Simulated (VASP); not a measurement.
A run of VASP 6.6.1 is set up as follows.

Contents of INCAR:

```
PREC = Accurate
ENCUT = 600
EDIFF = 1E-6
ISMEAR = 0
SIGMA = 0.05
LREAL = False
LASPH = True
NELM = 120
ALGO = Normal
ISIF = 2
LWAVE = False
LCHARG = False
GGA = PS
NBANDS = 13
GGA_COMPAT = False
```

Contents of KPOINTS:

```
regular mesh
0
Gamma
  12 12 12
```

The input POSCAR:

```
ReP
1.0
    0.0000000000      2.4137520683      2.4137520683
    2.4137520683      0.0000000000      2.4137520683
    2.4137520683      2.4137520683      0.0000000000
Re P
1 1
Direct
    0.5000000000      0.5000000000      0.5000000000
    0.0000000000      0.0000000000      0.0000000000
```

Potentials or basis: VASP PAW PBE potentials, release 64 (Re, P).

Command:

```bash
$ cat potpaw_PBE.64/Re/POTCAR potpaw_PBE.64/P/POTCAR > POTCAR
$ mpirun -np 1 vasp_std > vasp.out
```

Q: What does it give for the pressure?

A: 8.2 GPa.

Q: Estimate the band gap on the k mesh.

A: Zero (bands 6 and 7 overlap by 0.80 eV).

Caveat: the cell stands under pressure; the PAW data sets were made with another functional, which shifts forces and pressure a little; spin-orbit coupling is left out, which moves the levels of the heavy elements.

The PBEsol single point behind this (2 atoms in its input) needed 40 s (wall time) on one MPI rank of Intel Xeon (Emerald Rapids). The host was shared, so the time is rough.
